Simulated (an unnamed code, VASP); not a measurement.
**Ge2Sb2Te5: VASP beside the unnamed code**

Contents of INCAR:

```
PREC     = Accurate       # precision mode
ENCUT    = 520            # plane-wave cutoff, eV
EDIFF    = 1E-7           # SCF threshold, eV
ISMEAR   = 0              # smearing method
SIGMA    = 0.03           # smearing width, eV
LREAL    = False          # projectors in reciprocal space
LASPH    = True           # aspherical terms in the spheres
NELM     = 60             # most SCF steps
ALGO     = Normal         # electronic algorithm
ISIF     = 2              # what is computed and relaxed
LWAVE    = False          # write WAVECAR
LCHARG   = False          # write CHGCAR
GGA      = PE             # functional
NBANDS   = 44             # bands
```

File KPOINTS:

```
Automatic mesh
0
Gamma
  9 9 2
```

File POSCAR:

```
Ge2Sb2Te5
1.0
    4.0650000000      0.0000000000      0.0000000000
   -2.0325000000      3.5203932664      0.0000000000
    0.0000000000      0.0000000000     18.3880000000
Ge Sb Te
2 2 5
Direct
    0.0000000000      0.0000000000      0.3314713560
    0.0000000000      0.0000000000      0.6685286440
    0.3333333333      0.6666666667      0.1121550832
    0.6666666667      0.3333333333      0.8878449168
    0.0000000000      0.0000000000      0.0000000000
    0.3333333333      0.6666666667      0.7913602895
    0.6666666667      0.3333333333      0.2086397105
    0.3333333333      0.6666666667      0.4097504733
    0.6666666667      0.3333333333      0.5902495267
```

Input for the unnamed code:

```yaml
crystal:
  lattice:
    - [4.065, 0.0, 0.0]
    - [-2.0325, 3.5203932664, 0.0]
    - [0.0, 0.0, 18.388]
  atoms:
    - { symbol: Ge, position: [0.0, 0.0, 0.331471356] }
    - { symbol: Ge, position: [0.0, 0.0, 0.668528644] }
    - { symbol: Sb, position: [0.3333333333, 0.6666666667, 0.1121550832] }
    - { symbol: Sb, position: [0.6666666667, 0.3333333333, 0.8878449168] }
    - { symbol: Te, position: [0.0, 0.0, 0.0] }
    - { symbol: Te, position: [0.3333333333, 0.6666666667, 0.7913602895] }
    - { symbol: Te, position: [0.6666666667, 0.3333333333, 0.2086397105] }
    - { symbol: Te, position: [0.3333333333, 0.6666666667, 0.4097504733] }
    - { symbol: Te, position: [0.6666666667, 0.3333333333, 0.5902495267] }
basis:
  ecutwfc: 420
kpoints:
  mp_grid: { grid: [9, 9, 2] }
hamiltonian:
  xc: pbe
  pseudopotentials: { kind: paw, paw: { folder: soft_1 } }
scf:
  occupations: { method: gaussian, width: 0.03 }
output:
  forces: true
  stress: true
  eigenvalues: true
```

Alike in both runs: task single point; functional PBE; k mesh 9 × 9 × 2; occupations gaussian, width 0.03 eV; no spin polarisation.

```csv
,VASP,unnamed code
version,VASP 6.6.1,unnamed code
potentials or method,"VASP PAW PBE potentials, release 64 (Ge_d, Sb, Te)","scalar-relativistic, plane waves, PAW"
plane-wave cutoff (eV),520,420
valence electrons in the cell,68,138
```

```tsv
	VASP	unnamed code	unnamed code less VASP
gap on the k mesh at the Fermi level (eV)	none	none	-
pressure (GPa)	4.4	4.4	-0.01
traceless stress, the component that is largest in VASP (GPa)	-1.49	-1.51	-0.015
rms of the force components (eV/Å)	0.192	0.180	-0.0122
```

Atom by atom the forces differ by 0.013 eV/Å (rms over components). A gap of «none» marks a metal or a gap that the smearing closes. VASP's potentials hold 68 valence electrons a cell and the unnamed code's 138, so a difference there can come from the potentials and not from the codes.

Spin-orbit coupling is off throughout.

Cost of the runs:

- unnamed code: 26 s of wall time on 2 threads of an Arm Neoverse N1, started by `dft run input.yaml --threads 2 --pin off --max-ram 4096MiB --backend cpu --events-out ev --progress --plain --runs-dir out`.

Each time is that of a single run on a shared host, so it is rough. A run may also have computed things that aren't shown. The unnamed code was a development build.
